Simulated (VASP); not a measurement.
Runs of VASP 6.6.1 on Ag. The structure is that of space group P6_3/mmc (No. 194), or close to it. The cells are those of the table. This isn't the form of Ag at room conditions, which is fcc.

| cell | cutoff (eV) | gap on the mesh (eV) | pressure (GPa) |
| --- | --- | --- | --- |
| a = 2.959, b = 2.959, c = 4.790 Å, angles 90.0, 90.0, 120.0°, 2 atoms | 400 | none | -12.2 |
| a = 2.989, b = 2.989, c = 4.790 Å, angles 90.0, 90.0, 120.0°, 2 atoms | 400 | none | -13.3 |
| a = 2.930, b = 2.930, c = 4.838 Å, angles 90.0, 90.0, 120.0°, 2 atoms | 400 | none | (a) |
| a = 2.930, b = 2.943, c = 4.790 Å, angles 90.2, 90.6, 120.4°, 2 atoms | 520 | none | -10.4 |

Alike in all rows: task electric field gradients; level LDA; potentials or basis VASP PAW LDA potentials, release 64 (Ag); no spin polarisation; k mesh 14 × 14 × 8; smearing fermi-dirac 0.05 eV.

Fill in the values left out.

(a) -11.5.

Caveats: the cell stands under tension.

A k mesh can miss the band edges, and the runs leave out spin-orbit coupling on Ag.

A gap of «none» marks levels without a gap at the run's occupations.

Timing: 4 timed runs behind this (inputs of 2 atoms) took 30 s to 6.6 min of wall time each, on one MPI rank of AMD EPYC 7R43 (Zen 3) or Intel Xeon 8481C. Launch command: `mpirun -np 1 vasp_std > vasp.out`. The hosts were shared with other jobs.
